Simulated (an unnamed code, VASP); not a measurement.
**B: VASP beside the unnamed code**

```
B
1.0
    -1.69468    1.69468    2.72128
     1.69468   -1.69468    2.72128
     1.69468    1.69468   -2.72128
B
4
Direct
  0.72029 0.22029 0.94057
  0.27971 0.77971 0.05943
  0.77971 0.72029 0.50000
  0.22029 0.27971 0.50000
```

Alike in both runs: task relaxation of cell and atoms; functional PBE; k mesh 8 × 8 × 8; occupations gaussian, width 0.1 eV; no spin polarisation.

|  | VASP | unnamed code |
| --- | --- | --- |
| version | VASP 6.6.1 | unnamed code |
| potentials or method | VASP PAW PBE potentials, release 64 (B_h) | scalar-relativistic, plane waves, PAW |
| plane-wave cutoff (eV) | 1230 | 420 |
| valence electrons in the cell | 12 | 12 |

|  | VASP | unnamed code | unnamed code less VASP |
| --- | --- | --- | --- |
| gap on the k mesh at the Fermi level, each at its own relaxed structure (eV) | none | none | - |
| relaxed volume (Å³/atom) | 10.72 | 11.82 | +1.104 |
| relaxed length of the cell vector where the two differ most in proportion (Å) | 4.626 | 4.979 | +0.3521 |

A gap of «none» marks a metal or a gap that the smearing closes. One of these differences is far larger than is usual between the two programs; its cause wasn't traced.

Noted on VASP's run: the volume moved by over 15 %.

Run times:

|  | VASP | unnamed code |
| --- | --- | --- |
| wall time | not given | 29 s |
| run on | 1 core | 1 thread |
| processor | AMD EPYC 9R45 (Zen 5) | Intel Xeon at 2.7 GHz |
| launch command | `mpirun -np 1 vasp_std > vasp.out` | `dft run input.yaml --threads 1 --pin off --max-ram 2560MiB --backend cpu --events-out ev --progress --plain --runs-dir out` |

Each run was timed once on a host shared with other jobs, which can slow it. The unnamed code's time covers its whole relaxation, of 20 steps. The unnamed code was a development build.
